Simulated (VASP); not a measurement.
# Al2Pt (I4/mmm) in VASP: notebook, part 3 of 3

VASP 6.6.1.

### 5 Electric field gradients, LDA (equal xx and yy strain of +2 %)

File INCAR:

```
  PREC = Accurate
  ENCUT = 520
  EDIFF = 1E-8
  ISMEAR = -1
  SIGMA = 0.08
  LREAL = F
  LASPH = T
  NELM = 100
  ALGO = Normal
  ISIF = 2
  LWAVE = F
  LCHARG = F
  LEFG = T
  NBANDS = 15
```

File KPOINTS:

```
Automatic mesh
0
Gamma
  12 12 12
```

File POSCAR:

```
Al2Pt
1.0
    0.0000000000      3.0141000000      2.9550000000
    3.0141000000      0.0000000000      2.9550000000
    3.0141000000      3.0141000000      0.0000000000
Al Pt
2 1
Direct
    0.2500000000      0.2500000000      0.2500000000
    0.7500000000      0.7500000000      0.7500000000
    0.0000000000      0.0000000000      0.0000000000
```

Potentials or basis: VASP PAW LDA potentials, release 64 (Al, Pt).

On the command line:

```console
$ cat potpaw_LDA.64/Al/POTCAR potpaw_LDA.64/Pt/POTCAR > POTCAR
$ mpirun -np 1 vasp_std > vasp.out
```

OUTCAR:

```text
PREC = Accurate
   ENCUT = 520
   EDIFF = 1E-8
   ISMEAR = -1
   LREAL = F
   LASPH = T
   NELM = 100
   ISIF = 2

 ion  position               nearest neighbor table
   1  0.250  0.250  0.250-   3 2.59   3 2.59   3 2.59   3 2.59   2 2.96   2 2.96   2 3.01   2 3.01
                             2 3.01   2 3.01
   2  0.750  0.750  0.750-   3 2.59   3 2.59   3 2.59   3 2.59   1 2.96   1 2.96   1 3.01   1 3.01
                             1 3.01   1 3.01
   3  0.000  0.000  0.000-   1 2.59   2 2.59   2 2.59   2 2.59   2 2.59   1 2.59   1 2.59   1 2.59

  LATTYP: Found a body centered tetragonal cell.
 ALAT       =     4.2625810983
 C/A-ratio  =     1.3864838847

  Lattice vectors:

 A1 = (   0.0000000000,  -3.0141000000,  -2.9550000000)
 A2 = (   0.0000000000,   3.0141000000,  -2.9550000000)
 A3 = (   3.0141000000,   0.0000000000,   2.9550000000)

Analysis of symmetry for initial positions (statically):
=====================================================================
 Subroutine PRICEL returns:
 Original cell was already a primitive cell.

 Routine SETGRP: Setting up the symmetry group for a
 body centered tetragonal supercell.

 Subroutine GETGRP returns: Found 16 space group operations
 (whereof 16 operations were pure point group operations)
 out of a pool of 16 trial point group operations.

The static configuration has the point symmetry D_4h.

Analysis of symmetry for dynamics (positions and initial velocities):
=====================================================================
 Subroutine PRICEL returns:
 Original cell was already a primitive cell.

 Routine SETGRP: Setting up the symmetry group for a
[... 590 lines left out ...]
     13      14.0963      0.00000
     14      15.7173      0.00000
     15      16.2488      0.00000

 [... further k-points ...]

------------------------ aborting loop because EDIFF is reached ----------------------------------------

  FORCE on cell =-STRESS in cart. coord.  units (eV):
  Direction    XX          YY          ZZ          XY          YZ          ZX
  --------------------------------------------------------------------------------------
  -------------------------------------------------------------------------------------
  Total       -2.9258232     -2.9258232     -2.4652656      0.0000000     -0.0000000      0.0000000
  in kB      -87.3083661    -87.3083661    -73.5650440      0.0000000     -0.0000000      0.0000000
  external PRESSURE =     -82.7272587 kB  Pullay stress =       0.0000000 kB

 VOLUME and BASIS-vectors are now :
 -----------------------------------------------------------------------------
  energy-cutoff  :      520.00
  volume of cell :       53.69
      direct lattice vectors                 reciprocal lattice vectors
     0.000000000  3.014100000  2.955000000    -0.165886998  0.165886998  0.169204738
     3.014100000  0.000000000  2.955000000     0.165886998 -0.165886998  0.169204738
     3.014100000  3.014100000  0.000000000     0.165886998  0.165886998 -0.169204738

 POSITION                                       TOTAL-FORCE (eV/Angst)
 -----------------------------------------------------------------------------------
      1.50705      1.50705      1.47750        -0.000000     -0.000000     -0.000000
      4.52115      4.52115      4.43250         0.000000      0.000000      0.000000
      0.00000      0.00000      0.00000         0.000000      0.000000      0.000000
 -----------------------------------------------------------------------------------
    total drift:                                0.000000     -0.000000      0.000000

  FREE ENERGIE OF THE ION-ELECTRON SYSTEM (eV)
  ---------------------------------------------------
  free  energy   TOTEN  =       -18.5134858858 eV

  energy  without entropy=      -18.4872611592  energy(sigma->0) =      -18.50037352

 Electric field gradients (V/A^2)
---------------------------------------------------------------------
 ion       V_xx      V_yy      V_zz      V_xy      V_xz      V_yz
---------------------------------------------------------------------
   1       0.353     0.353    -0.705     0.000     0.000     0.000
   2       0.353     0.353    -0.705     0.000     0.000     0.000
   3     -11.423   -11.423    22.846     0.000     0.000     0.000
---------------------------------------------------------------------

 Electric field gradients after diagonalization (V/A^2)
 (convention: |V_zz| > |V_xx| > |V_yy|)
----------------------------------------------------------------------
 ion       V_xx      V_yy      V_zz     asymmetry (V_yy - V_xx)/ V_zz
----------------------------------------------------------------------
   1       0.353     0.353    -0.705       0.000
   2       0.353     0.353    -0.705       0.000
   3     -11.423   -11.423    22.846       0.000
----------------------------------------------------------------------

           NMR quadrupolar parameters

 Cq : quadrupolar parameter    Cq=e*Q*V_zz/h
 eta: asymmetry parameters     (V_yy - V_xx)/ V_zz
 Q  : nuclear electric quadrupole moment in mb (millibarn)
----------------------------------------------------------------------
 ion       Cq(MHz)       eta       Q (mb)
----------------------------------------------------------------------
   1      -0.002       0.000       1.000
   2      -0.002       0.000       1.000
   3       0.055       0.000       1.000
----------------------------------------------------------------------
```

OSZICAR:

```text
N       E                     dE             d eps       ncg     rms          rms(c)
DAV:   1     0.457145012304E+02    0.45715E+02   -0.65964E+03  4938   0.904E+02
DAV:   2    -0.175675876099E+02   -0.63282E+02   -0.55777E+02  5970   0.163E+02
DAV:   3    -0.191165579017E+02   -0.15490E+01   -0.15364E+01  6430   0.243E+01
DAV:   4    -0.191277678951E+02   -0.11210E-01   -0.11209E-01  5667   0.245E+00
DAV:   5    -0.191279313610E+02   -0.16347E-03   -0.16346E-03  6558   0.303E-01    0.804E+00
DAV:   6    -0.186535676605E+02    0.47436E+00   -0.18204E+00  5716   0.120E+01    0.210E+00
DAV:   7    -0.185541178936E+02    0.99450E-01   -0.15241E-01  5716   0.364E+00    0.158E+00
DAV:   8    -0.185137447224E+02    0.40373E-01   -0.41639E-02  5975   0.154E+00    0.264E-01
DAV:   9    -0.185134933666E+02    0.25136E-03   -0.15631E-03  6251   0.307E-01    0.166E-01
DAV:  10    -0.185134899666E+02    0.34000E-05   -0.15878E-04  6227   0.103E-01    0.188E-02
DAV:  11    -0.185134858277E+02    0.41390E-05   -0.14110E-05  5982   0.350E-02    0.823E-03
DAV:  12    -0.185134858931E+02   -0.65473E-07   -0.78404E-07  5940   0.581E-03    0.103E-03
DAV:  13    -0.185134858858E+02    0.72870E-08   -0.42625E-08  6269   0.173E-03
   1 F= -.18513486E+02 E0= -.18500374E+02  d E =-.262247E-01
```

It took 61 s on 1 thread of AMD EPYC 9R45 (Zen 5), shared host; peak memory 0.22 GiB.

What came out:

| Quantity | Value |
| --- | --- |
| Free energy | -18.5135 eV |
| Pressure | -8.3 GPa |
| Band gap on the k mesh | zero (bands 8 and 9 overlap by 5.33 eV) |
| Largest electric field gradient by atom | Al -0.7; Pt +22.8 V/Å² |

Stress tensor (GPa, compression positive):
```
-8.73  0.00  0.00
 0.00 -8.73  0.00
 0.00  0.00 -7.36
```

Electric field gradients, principal values (V/Å²):
| atom | least | middle | greatest (by size) |
| --- | --- | --- | --- |
| 1 Al | 0.353 | 0.353 | -0.705 |
| 2 Al | 0.353 | 0.353 | -0.705 |
| 3 Pt | -11.423 | -11.423 | 22.846 |

Caveat: the cell differs from its parent crystal (equal xx and yy strain of +2 %); the cell stands under tension; without QUAD_EFG the Cq values of the log hold for a quadrupole moment of 1 mb, not for the nuclei; spin-orbit coupling is left out, which moves the levels of the heavy elements.

### 6 Overview

| cell | gap on the mesh (eV) | pressure (GPa) |
| --- | --- | --- |
| a = 4.137, b = 4.137, c = 4.095 Å, angles 60.3, 60.3, 59.3°, 3 atoms | none | 2.1 |
| a = 4.200, b = 4.200, c = 4.221 Å, angles 59.8, 59.8, 60.3°, 3 atoms | none | -6.1 |
| a = 4.221, b = 4.221, c = 4.263 Å, angles 59.7, 59.7, 60.7°, 3 atoms | none | -8.3 |

Alike in all rows: task electric field gradients; level LDA; potentials or basis VASP PAW LDA potentials, release 64 (Al, Pt); no spin polarisation; k mesh 12 × 12 × 12; cutoff (eV) 520; smearing fermi-dirac 0.08 eV.

Caveats: spin-orbit coupling is left out, which moves the levels of the heavy elements; the cell stands under tension (at least some runs).

Absolute energies hang on the potentials; compare differences alone.
